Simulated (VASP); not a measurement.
Write the native input for VASP 6.6.1 that does the following.

- Task: relaxation of the atoms
- Functional: LDA
- Potentials or basis: VASP PAW LDA potentials, release 64 (Si)
- Cutoff: 450 eV
- k mesh: 10 × 10 × 10
- Occupations: gaussian, width 0.02 eV
- Spin: no spin polarisation
- Dipole correction: no
- Further INCAR settings: ALGO = Normal; EDIFF = 1e-07; IBRION = 2; EDIFFG = -0.002; NSW = 60

The structure of Si lies in POSCAR:

```
Si
1.0
   -0.0168804481      2.6907434283      2.7076238764
    2.6907434283     -0.0168804481      2.7076238764
    2.6738629802      2.6738629802      0.0000000000
Si
2
Direct
    0.0000000000      0.0000000000      0.0000000000
    0.2500000000      0.2500000000      0.2500000000
```

This cell differs from its parent crystal: strained cell.

One way to write it, as run:

INCAR

```
SYSTEM = Si
PREC = Accurate
ENCUT = 450
EDIFF = 1E-7
ISMEAR = 0
SIGMA = 0.02
LREAL = .FALSE.
LASPH = .TRUE.
NELM = 120
ALGO = Normal
ISIF = 2
LWAVE = .FALSE.
LCHARG = .FALSE.
IBRION = 2
NSW = 60
EDIFFG = -0.002
GGA_COMPAT = .FALSE.
NELMIN = 4
```

KPOINTS

```
Automatic mesh
0
G
  10 10 10
  0 0 0
```

Potentials or basis: VASP PAW LDA potentials, release 64 (Si).

Run with:

```console
$ cat potpaw_LDA.64/Si/POTCAR > POTCAR
$ mpirun -np 1 vasp_std > vasp.out
```

Results of the run:

| Quantity | Value |
| --- | --- |
| Energy gained by relaxing | 0.3 meV/atom |
| Ionic steps | 3 |
| Pressure after relaxing | 0.6 GPa |
| Band gap on the k mesh | 0.35 eV (least direct gap 2.38 eV) |

Caveat: the cell differs from its parent crystal (strained cell).

Wall time 76 s on 1 thread of Oxide Virtual Turin-like Processor, on a shared host, peak memory 0.13 GiB.
